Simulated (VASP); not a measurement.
# CsLa4 (Pm-3m) in VASP: single point with PBE

Aim: the single point of CsLa4 with PBE.

All numbers are computed with VASP 6.6.1; they aren't measurements. Logs are shortened: lines on timing, memory, paths and dates and some standing lists are left out, and cuts for length are marked.

## Step 1: The cell of the first run

It takes space group Pm-3m (No. 221, cubic). The conventional cell has a = 5.970 Å, b = 5.970 Å, c = 5.970 Å, α = 90.00°, β = 90.00°, γ = 90.00°. Within 3.9 Å of Cs (site symmetry m-3m) lie 6 La at 2.98 Å. La (site symmetry 4/mmm) has 2 Cs at 2.98 Å within 3.9 Å. Within 5.5 Å of La (site symmetry m-3m) lie 12 La at 4.22 Å and 8 Cs at 5.17 Å.

The cell was generated, and may not be a known phase.

## Step 2: Single point, PBE

Input file INCAR:

```
  PREC = Accurate
  ENCUT = 500
  EDIFF = 1E-6
  ISMEAR = 0
  SIGMA = 0.1
  LREAL = F
  LASPH = T
  NELM = 300
  ALGO = All
  ISIF = 2
  LWAVE = F
  LCHARG = T
  GGA = PE
  LVHAR = T
  NBANDS = 34
  GGA_COMPAT = F
  LMAXMIX = 6
  ISEARCH = 1
  KPAR = 4
```

Input file KPOINTS:

```
Automatic mesh
0
Gamma
  4 4 4
```

Input file POSCAR:

```
CsLa4
1.0
    5.9698120789      0.0000000000      0.0000000000
    0.0000000000      5.9698120789      0.0000000000
    0.0000000000      0.0000000000      5.9698120789
Cs La
1 4
Direct
    0.5000000000      0.5000000000      0.5000000000
    0.0000000000      0.5000000000      0.5000000000
    0.5000000000      0.0000000000      0.5000000000
    0.5000000000      0.5000000000      0.0000000000
    0.0000000000      0.0000000000      0.0000000000
```

Potentials or basis: VASP PAW PBE potentials, release 64 (Cs_sv, La).

Launch:

```
cat potpaw_PBE.64/Cs_sv/POTCAR potpaw_PBE.64/La/POTCAR > POTCAR
mpirun -np 4 vasp_std > vasp.out
```

OUTCAR:

```text
PREC = Accurate
   ENCUT = 500
   EDIFF = 1E-6
   ISMEAR = 0
   LREAL = F
   LASPH = T
   NELM = 300
   ISIF = 2
   GGA = PE

 ion  position               nearest neighbor table
   1  0.500  0.500  0.500-   2 2.98   3 2.98   4 2.98   4 2.98   3 2.98   2 2.98
   2  0.000  0.500  0.500-   1 2.98   1 2.98
   3  0.500  0.000  0.500-   1 2.98   1 2.98
   4  0.500  0.500  0.000-   1 2.98   1 2.98
   5  0.000  0.000  0.000-

  LATTYP: Found a simple cubic cell.
 ALAT       =     5.9698120789

  Lattice vectors:

 A1 = (   5.9698120789,   0.0000000000,   0.0000000000)
 A2 = (   0.0000000000,   5.9698120789,   0.0000000000)
 A3 = (   0.0000000000,   0.0000000000,   5.9698120789)

Analysis of symmetry for initial positions (statically):
=====================================================================
 Subroutine PRICEL returns:
 Original cell was already a primitive cell.

 Routine SETGRP: Setting up the symmetry group for a
 simple cubic supercell.

 Subroutine GETGRP returns: Found 48 space group operations
 (whereof 48 operations were pure point group operations)
 out of a pool of 48 trial point group operations.

The static configuration has the point symmetry O_h .

Analysis of symmetry for dynamics (positions and initial velocities):
=====================================================================
 Subroutine PRICEL returns:
 Original cell was already a primitive cell.

 Routine SETGRP: Setting up the symmetry group for a
 simple cubic supercell.

 Subroutine GETGRP returns: Found 48 space group operations
 (whereof 48 operations were pure point group operations)
 out of a pool of 48 trial point group operations.

The dynamic configuration has the point symmetry O_h .

 Subroutine INISYM returns: Found 48 space group operations
 (whereof 48 operations are pure point group operations),
 and found     1 'primitive' translations

----------------------------------------------------------------------------------------

                                     Primitive cell

  volume of cell :     212.7561

  direct lattice vectors                    reciprocal lattice vectors
     5.969812079  0.000000000  0.000000000     0.167509460  0.000000000  0.000000000
     0.000000000  5.969812079  0.000000000     0.000000000  0.167509460  0.000000000
[... 75 lines left out ...]
   NELM   =    300;   NELMIN=  2; NELMDL= -5     # of ELM steps
   EDIFF  = 0.1E-05   stopping-criterion for ELM
   LREAL  =      F    real-space projection
   EDIFFG = 0.1E-04   stopping-criterion for IOM
   NSW    =      0    number of steps for IOM
   IBRION =     -1    ionic relax: 0-MD 1-quasi-New 2-CG
   NFREE  =      0    steps in history (QN), initial steepest desc. (CG)
   ISIF   =      2    stress and relaxation
   ISYM   =      2    0-nonsym 1-usesym 2-fastsym
   POTIM  = 0.5000    time-step for ionic-motion
   TEBEG  =    0.0;   TEEND  =   0.0 temperature during run
   PSTRESS=    0.0 pullay stress
   NELECT =      53.0000    total number of electrons
   NUPDOWN=      -1.0000    fix difference up-down
   EMIN   =  10.00;   EMAX   =-10.00  energy-range for DOS
   EFERMI =   0.00;   METHOD = LEGACY
   ISMEAR =     0;   SIGMA  =   0.10  broadening in eV -4-tet -1-fermi 0-gaus
   EFERMI_NEDOS =   21; number of points for ismear=-14 and -15
   IALGO  =     58    algorithm
   IMIX   =      4    mixing-type and parameters
     AMIX     =   0.40;   BMIX     =  1.00
     AMIX_MAG =   1.60;   BMIX_MAG =  1.00
  volume/ion in A,a.u.               =      42.55       287.15
  Fermi-wavevector in a.u.,A,eV,Ry     =   1.030084  1.946577 14.436785  1.061074
  Thomas-Fermi vector in A             =   2.164165
   LORBIT       =      0    0 simple, 1 ext, 2 COOP (PROOUT), +10 PAW based schemes
   GGA     = PE    functional components
   LHFCALC =     F    Hartree Fock is set to
   AEXX    =    0.0000 exact exchange contribution
   IVDW    =     0    specifies the selected vdW correction
   LEPSILON=     F    determine dielectric tensor
   LRPA    =     F    only Hartree local field effects (RPA)
 non-spin polarized calculation
 Gauss-broadening in eV      SIGMA  =   0.10
  energy-cutoff  :      500.00
  volume of cell :      212.76
 maximum number of plane-waves:      5449
 NGX is ok and might be reduce to    48

 number of electron      52.9999994 magnetization

 Free energy of the ion-electron system (eV)
  ---------------------------------------------------
  ext. energy  EPLUGINS =         0.00000000
  ---------------------------------------------------
  free energy    TOTEN  =       -16.29258349 eV

  energy without entropy =      -16.23877272  energy(sigma->0) =      -16.26567810

 E-fermi :   6.0065     XC(G=0):  -8.9088

 val. band max:        5.9926902775   @ k =   0.5000   0.2500   0.0000
 cond. band min:       6.0357590063   @ k =   0.5000   0.2500   0.2500
 fundamental gap:      0.0430687288
 Fermi energy:         6.0064649517

 k-point     1 :       0.0000    0.0000    0.0000
  band No.  band energies     occupation
      1     -27.7547      2.00000
      2     -27.3226      2.00000
      3     -27.2467      2.00000
      4     -27.2467      2.00000
      5     -17.8227      2.00000
      6     -11.8452      2.00000
[... 359 lines left out ...]
     33       6.8316      0.00000
     34       6.8781      0.00000

------------------------ aborting loop because EDIFF is reached ----------------------------------------

  FORCE on cell =-STRESS in cart. coord.  units (eV):
  Direction    XX          YY          ZZ          XY          YZ          ZX
  --------------------------------------------------------------------------------------
  -------------------------------------------------------------------------------------
  Total        0.6349321      0.6349321      0.6349321     -0.0000000      0.0000000      0.0000000
  in kB        4.7814092      4.7814092      4.7814092     -0.0000000      0.0000000      0.0000000
  external PRESSURE =       4.7814092 kB  Pullay stress =       0.0000000 kB

 VOLUME and BASIS-vectors are now :
 -----------------------------------------------------------------------------
  energy-cutoff  :      500.00
  volume of cell :      212.76
      direct lattice vectors                 reciprocal lattice vectors
     5.969812079  0.000000000  0.000000000     0.167509460  0.000000000  0.000000000
     0.000000000  5.969812079  0.000000000     0.000000000  0.167509460  0.000000000
     0.000000000  0.000000000  5.969812079     0.000000000  0.000000000  0.167509460

 POSITION                                       TOTAL-FORCE (eV/Angst)
 -----------------------------------------------------------------------------------
      2.98491      2.98491      2.98491         0.000000      0.000000      0.000000
      0.00000      2.98491      2.98491         0.000000      0.000000      0.000000
      2.98491      0.00000      2.98491         0.000000      0.000000      0.000000
      2.98491      2.98491      0.00000         0.000000      0.000000      0.000000
      0.00000      0.00000      0.00000         0.000000      0.000000      0.000000
 -----------------------------------------------------------------------------------
    total drift:                                0.000000     -0.000000     -0.000000

  FREE ENERGIE OF THE ION-ELECTRON SYSTEM (eV)
  ---------------------------------------------------
  free  energy   TOTEN  =       -16.2925834893 eV

  energy  without entropy=      -16.2387826485  energy(sigma->0) =      -16.26568307
```

OSZICAR:

```text
N       E                     dE             d eps       ncg     rms           ort
DAV:   1     0.705327467104E+03    0.70533E+03   -0.19039E+04   340   0.209E+03
[... 45 lines left out ...]
SDA:  47    -0.162925720234E+02   -0.48408E-05   -0.48293E-05   340   0.874E-05   0.291E-06
CGA:  48    -0.162925759582E+02   -0.39348E-05   -0.39331E-05   340   0.469E-05   0.150E-07
CGA:  49    -0.162925785883E+02   -0.26301E-05   -0.25724E-05   340   0.338E-05   0.322E-06
CGA:  50    -0.162925804165E+02   -0.18282E-05   -0.18146E-05   340   0.210E-05   0.118E-06
CGA:  51    -0.162925816894E+02   -0.12729E-05   -0.12286E-05   340   0.166E-05   0.264E-06
CGA:  52    -0.162925828560E+02   -0.11666E-05   -0.11317E-05   340   0.112E-05   0.186E-06
CGA:  53    -0.162925834893E+02   -0.63329E-06   -0.62944E-06   340   0.547E-06   0.561E-07
   1 F= -.16292583E+02 E0= -.16265683E+02  d E =-.538008E-01
```

Wall time 2.4 min (4 MPI ranks of Intel Xeon Platinum 8375C at 2.90GHz (Ice Lake), shared host); peak memory 0.4 GiB.

What came out:

```yaml
Free_energy: -16.2926 eV
Pressure: 0.5 GPa
Band_gap_on_the_k_mesh: zero (an odd number of electrons rules out a gap without spin polarisation)
```

Levels at points of the mesh, in eV from the Fermi level:
```csv
k point,band 22,band 23,band 24,band 25,band 26,band 27,band 28,band 29,band 30,band 31
"(0.00, 0.00, 0.00)",-1.92,-1.92,-1.92,-1.22,-1.22,0.05,0.05,0.65,0.78,0.84
"(0.50, 0.00, 0.00)",-1.68,-1.40,-0.92,-0.92,-0.45,-0.14,0.04,0.24,0.24,0.48
"(0.50, 0.50, 0.00)",-0.90,-0.90,-0.60,-0.55,-0.55,0.14,0.31,0.34,0.36,0.37
"(0.50, 0.50, 0.50)",-1.00,-1.00,-1.00,0.32,0.32,0.32,0.77,0.78,0.79,0.79
```

Caveat: spin-orbit coupling is left out, which moves the levels of the heavy elements.

The gap in the log of VASP goes by the Fermi energy; the results here count the filled bands.